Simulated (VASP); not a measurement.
# Sn (Fd-3m) in VASP: further runs, part 2 of 2

VASP 6.6.1.

## Step 3: Single point, PBE

Contents of INCAR:

```
SYSTEM = Sn
  PREC = Accurate
  ENCUT = 500
  EDIFF = 1E-6
  ISMEAR = -1
  SIGMA = 0.02
  LREAL = .False.
  LASPH = .True.
  NELM = 120
  ALGO = Normal
  ISIF = 2
  LWAVE = .False.
  LCHARG = .True.
  GGA = PE
  LELF = .True.
  LVHAR = .True.
  NBANDS = 21
  GGA_COMPAT = .False.
```

Contents of KPOINTS:

```
Automatic mesh
0
Gamma
  9 9 9
  0 0 0
```

Contents of POSCAR:

```
Sn
1.0
    0.0000000000      3.3279730280      3.3279730280
    3.3279730280      0.0000000000      3.3279730280
    3.3279730280      3.3279730280      0.0000000000
Sn
2
Direct
   -0.1250000000     -0.1250000000     -0.1250000000
    0.1250000000      0.1250000000      0.1250000000
```

Potentials or basis: VASP PAW PBE potentials, release 64 (Sn_d).

On the command line:

```
$ cat potpaw_PBE.64/Sn_d/POTCAR > POTCAR
$ mpirun -np 1 vasp_std > vasp.out
```

OUTCAR:

```text
SYSTEM = Sn
   PREC = Accurate
   ENCUT = 500
   EDIFF = 1E-6
   ISMEAR = -1
   LREAL = .False.
   LASPH = .True.
   NELM = 120
   ISIF = 2
   GGA = PE

 ion  position               nearest neighbor table
   1  0.875  0.875  0.875-   2 2.88   2 2.88   2 2.88   2 2.88
   2  0.125  0.125  0.125-   1 2.88   1 2.88   1 2.88   1 2.88

  LATTYP: Found a face centered cubic cell.
 ALAT       =     6.6559460560

  Lattice vectors:

 A1 = (   0.0000000000,   3.3279730280,   3.3279730280)
 A2 = (   3.3279730280,   0.0000000000,   3.3279730280)
 A3 = (   3.3279730280,   3.3279730280,   0.0000000000)

Analysis of symmetry for initial positions (statically):
=====================================================================
 Subroutine PRICEL returns:
 Original cell was already a primitive cell.

 Routine SETGRP: Setting up the symmetry group for a
 face centered cubic supercell.

 Subroutine GETGRP returns: Found 48 space group operations
 (whereof 12 operations were pure point group operations)
 out of a pool of 48 trial point group operations.

The static configuration has the point symmetry D_3d.
 The point group associated with its full space group is O_h .

Analysis of symmetry for dynamics (positions and initial velocities):
=====================================================================
 Subroutine PRICEL returns:
 Original cell was already a primitive cell.

 Routine SETGRP: Setting up the symmetry group for a
 face centered cubic supercell.

 Subroutine GETGRP returns: Found 48 space group operations
 (whereof 12 operations were pure point group operations)
 out of a pool of 48 trial point group operations.

The dynamic configuration has the point symmetry D_3d.
 The point group associated with its full space group is O_h .

 Subroutine INISYM returns: Found 48 space group operations
 (whereof 12 operations are pure point group operations),
 and found     1 'primitive' translations

----------------------------------------------------------------------------------------

                                     Primitive cell

  volume of cell :      73.7173

  direct lattice vectors                    reciprocal lattice vectors
     0.000000000  3.327973028  3.327973028    -0.150241602  0.150241602  0.150241602
     3.327973028  0.000000000  3.327973028     0.150241602 -0.150241602  0.150241602
     3.327973028  3.327973028  0.000000000     0.150241602  0.150241602 -0.150241602

  length of vectors
     4.706464591  4.706464591  4.706464591     0.260226089  0.260226089  0.260226089

  position of ions in fractional coordinates (direct lattice)
     0.875000000  0.875000000  0.875000000
     0.125000000  0.125000000  0.125000000

  ion indices of the primitive-cell ions
   primitive index   ion index
                 1           1
                 2           2

----------------------------------------------------------------------------------------

 KPOINTS: Automatic mesh

Automatic generation of k-mesh.
 Grid dimensions read from file:
 generate k-points for:    9    9    9

 Generating k-lattice:

  Cartesian coordinates                     Fractional coordinates (reciprocal lattice)
    -0.016693511  0.016693511  0.016693511     0.111111111  0.000000000  0.000000000
     0.016693511 -0.016693511  0.016693511     0.000000000  0.111111111  0.000000000
     0.016693511  0.016693511 -0.016693511     0.000000000  0.000000000  0.111111111

  Length of vectors
     0.028914010  0.028914010  0.028914010

  Shift w.r.t. Gamma in fractional coordinates (k-lattice)
     0.000000000  0.000000000  0.000000000

 Subroutine IBZKPT returns following result:
 ===========================================

 Found     35 irreducible k-points:

 Following reciprocal coordinates:
            Coordinates               Weight
  0.000000  0.000000  0.000000      1.000000
  0.111111  0.000000  0.000000      8.000000
  0.222222  0.000000  0.000000      8.000000
  0.333333  0.000000  0.000000      8.000000
  0.444444  0.000000  0.000000      8.000000
  0.111111  0.111111  0.000000      6.000000
[... 16 lines left out ...]
 -0.333333  0.333333  0.000000     12.000000
  0.444444  0.444444  0.000000      6.000000
 [... further k-points ...]
   k-points           NKPTS =     35   k-points in BZ     NKDIM =     35   number of bands    NBANDS=     21
   number of dos      NEDOS =    301   number of ions     NIONS =      2
   total plane-waves  NPLWV =  46656
   dimension x,y,z NGX =    36 NGY =   36 NGZ =   36
   dimension x,y,z NGXF=    72 NGYF=   72 NGZF=   72
   ions per type =               2
   NGX,Y,Z   is equivalent  to a cutoff of  12.72, 12.72, 12.72 a.u.
   NGXF,Y,Z  is equivalent  to a cutoff of  25.43, 25.43, 25.43 a.u.
 SYSTEM =  Sn
   PREC   = accura    normal or accurate (medium, high low for compatibility)
   ISTART =      0    job   : 0-new  1-cont  2-samecut
   ICHARG =      2    charge: 1-file 2-atom 10-const
   ISPIN  =      1    spin polarized calculation?
   LNONCOLLINEAR =      F non collinear calculations
   LSORBIT =      F    spin-orbit coupling
   LASPH  =      T    aspherical Exc in radial PAW
   ENCUT  =  500.0 eV  36.75 Ry    6.06 a.u.   8.58  8.58  8.58*2*pi/ulx,y,z
   NELM   =    120;   NELMIN=  2; NELMDL= -5     # of ELM steps
   EDIFF  = 0.1E-05   stopping-criterion for ELM
   LREAL  =      F    real-space projection
   EDIFFG = 0.1E-04   stopping-criterion for IOM
   NSW    =      0    number of steps for IOM
   IBRION =     -1    ionic relax: 0-MD 1-quasi-New 2-CG
   NFREE  =      0    steps in history (QN), initial steepest desc. (CG)
   ISIF   =      2    stress and relaxation
   ISYM   =      2    0-nonsym 1-usesym 2-fastsym
   POTIM  = 0.5000    time-step for ionic-motion
   TEBEG  =    0.0;   TEEND  =   0.0 temperature during run
   PSTRESS=    0.0 pullay stress
   NELECT =      28.0000    total number of electrons
   NUPDOWN=      -1.0000    fix difference up-down
   EMIN   =  10.00;   EMAX   =-10.00  energy-range for DOS
   EFERMI =   0.00;   METHOD = LEGACY
   ISMEAR =    -1;   SIGMA  =   0.02  broadening in eV -4-tet -1-fermi 0-gaus
   EFERMI_NEDOS =   21; number of points for ismear=-14 and -15
   IALGO  =     38    algorithm
   IMIX   =      4    mixing-type and parameters
     AMIX     =   0.40;   BMIX     =  1.00
     AMIX_MAG =   1.60;   BMIX_MAG =  1.00
  volume/ion in A,a.u.               =      36.86       248.73
  Fermi-wavevector in a.u.,A,eV,Ry     =   1.185599  2.240457 19.124951  1.405644
  Thomas-Fermi vector in A             =   2.321789
   LORBIT       =      0    0 simple, 1 ext, 2 COOP (PROOUT), +10 PAW based schemes
   GGA     = PE    functional components
   LHFCALC =     F    Hartree Fock is set to
   AEXX    =    0.0000 exact exchange contribution
   IVDW    =     0    specifies the selected vdW correction
   LEPSILON=     F    determine dielectric tensor
   LRPA    =     F    only Hartree local field effects (RPA)
 non-spin polarized calculation
  energy-cutoff  :      500.00
  volume of cell :       73.72
 maximum number of plane-waves:      1893
   NGX = 17   NGY = 17   NGZ = 17

 number of electron      28.0000008 magnetization

 Free energy of the ion-electron system (eV)
  ---------------------------------------------------
  ext. energy  EPLUGINS =         0.00000000
  ---------------------------------------------------
  free energy    TOTEN  =        -7.68830139 eV

  energy without entropy =       -7.68746126  energy(sigma->0) =       -7.68788132

 E-fermi :   4.7721     XC(G=0):  -8.5476

 val. band max:        4.7492249317   @ k =   0.1111   0.0000   0.0000
 cond. band min:       4.8905241247   @ k =   0.3333   0.0000   0.0000
 fundamental gap:      0.1412991930
 Fermi energy:         4.7720808853

 k-point     1 :       0.0000    0.0000    0.0000
  band No.  band energies     occupation
      1     -16.6816      2.00000
      2     -16.6816      2.00000
      3     -16.6816      2.00000
      4     -16.6318      2.00000
      5     -16.6318      2.00000
      6     -16.3798      2.00000
[... 13 lines left out ...]
     20      12.6511      0.00000
     21      12.6511      0.00000
[... 529 lines left out ...]
 k-point    24 :       0.4444    0.4444    0.0000
  band No.  band energies     occupation
      1     -16.7229      2.00000
      2     -16.7229      2.00000
      3     -16.6333      2.00000
      4     -16.5853      2.00000
      5     -16.5255      2.00000
      6     -16.4814      2.00000
[... 13 lines left out ...]
     20      14.2506      0.00000
     21      14.8111      0.00000

 [... further k-points ...]

------------------------ aborting loop because EDIFF is reached ----------------------------------------

  FORCE on cell =-STRESS in cart. coord.  units (eV):
  Direction    XX          YY          ZZ          XY          YZ          ZX
  --------------------------------------------------------------------------------------
  -------------------------------------------------------------------------------------
  Total       -0.0171133     -0.0171133     -0.0171133     -0.0000000      0.0000000      0.0000000
  in kB       -0.3719416     -0.3719416     -0.3719416     -0.0000000      0.0000000      0.0000000
  external PRESSURE =      -0.3719416 kB  Pullay stress =       0.0000000 kB

 VOLUME and BASIS-vectors are now :
 -----------------------------------------------------------------------------
  energy-cutoff  :      500.00
  volume of cell :       73.72
      direct lattice vectors                 reciprocal lattice vectors
     0.000000000  3.327973028  3.327973028    -0.150241602  0.150241602  0.150241602
     3.327973028  0.000000000  3.327973028     0.150241602 -0.150241602  0.150241602
     3.327973028  3.327973028  0.000000000     0.150241602  0.150241602 -0.150241602

 POSITION                                       TOTAL-FORCE (eV/Angst)
 -----------------------------------------------------------------------------------
      5.82395      5.82395      5.82395         0.000000      0.000000      0.000000
      0.83199      0.83199      0.83199        -0.000000     -0.000000     -0.000000
 -----------------------------------------------------------------------------------
    total drift:                                0.000000      0.000000      0.000000

  FREE ENERGIE OF THE ION-ELECTRON SYSTEM (eV)
  ---------------------------------------------------
  free  energy   TOTEN  =        -7.6883013863 eV

  energy  without entropy=       -7.6874612596  energy(sigma->0) =       -7.68788132
```

stdout:

```text
POSCAR found type information on POSCAR Sn
 POSCAR found :  1 types and       2 ions
 scaLAPACK will be used
 LDA part: xc-table for (Slater+PW92), standard interpolation
 POSCAR, INCAR and KPOINTS ok, starting setup
 FFT: planning ... GRIDC
 FFT: planning ... GRID_SOFT
 FFT: planning ... GRID
 WAVECAR not read
 entering main loop
```

Wall time 45 s (1 thread of Intel Xeon 8481C, shared host); peak memory 0.22 GiB.

What came out:

| Property | Result |
| --- | --- |
| Free energy | -7.6883 eV |
| Pressure | 0.0 GPa |
| Band gap on the k mesh | zero (bands 14 and 15 overlap by 0.21 eV) |

Levels at points of the mesh, in eV from the Fermi level:
```
           k point  band 11  band 12  band 13  band 14  band 15  band 16  band 17  band 18
(0.00, 0.00, 0.00)   -10.02    -1.06     0.18     0.18     0.18     2.24     2.24     2.24
```

Caveat: spin-orbit coupling is left out, which moves the levels of the heavy elements.

## Step 4: Single point, PBE

Contents of INCAR:

```
ALGO = Normal ; EDIFF = 1E-6
ENCUT = 520 ; GGA = PE
ISIF = 2 ; ISMEAR = -1
LASPH = True ; LCHARG = False
LREAL = False ; LWAVE = False
NBANDS = 51 ; NELM = 60
PREC = Accurate ; SIGMA = 0.02
```

Contents of KPOINTS:

```
k-points
0
Gamma
  6 6 3
```

Contents of POSCAR:

```
Sn
1.0
    0.0000000000      3.3279730280     -3.3279730280
   -3.3279730280      0.0000000000      3.3279730280
    6.6559460559      6.6559460559      6.6559460559
Sn
6
Direct
    0.3333333330      0.6666666670      0.2083333330
    0.6666666670      0.3333333330      0.5416666670
    0.0000000000      0.0000000000      0.8750000000
    0.0000000000      0.0000000000      0.1250000000
    0.3333333330      0.6666666670      0.4583333330
    0.6666666670      0.3333333330      0.7916666670
```

On the command line:

```
$ cat potpaw_PBE.64/Sn_d/POTCAR > POTCAR
$ mpirun -np 1 vasp_std > vasp.out
```

It took 1.8 min on 1 thread of Intel Xeon 6975P-C (Granite Rapids), shared host; peak memory 0.4 GiB.

Results (log left out):

```
Free energy            : -23.0316 eV
Pressure               : -0.1 GPa
Band gap on the k mesh : zero (bands 42 and 43 overlap by 0.14 eV)
```

Levels at points of the mesh, in eV from the Fermi level:
| k point | band 38 | band 39 | band 40 | band 41 | band 42 | band 43 | band 44 | band 45 | band 46 | band 47 |
| --- | --- | --- | --- | --- | --- | --- | --- | --- | --- | --- |
| (0.00, 0.00, 0.00) | -0.76 | -0.76 | -0.76 | 0.08 | 0.08 | 0.13 | 0.14 | 0.14 | 2.20 | 2.20 |
| (0.50, 0.00, 0.00) | -2.23 | -2.17 | -2.17 | -1.35 | -1.35 | 0.95 | 0.96 | 1.24 | 1.24 | 3.10 |

Caveat: spin-orbit coupling is left out, which moves the levels of the heavy elements.

The gap in the log of VASP goes by the Fermi energy; the results here count the filled bands.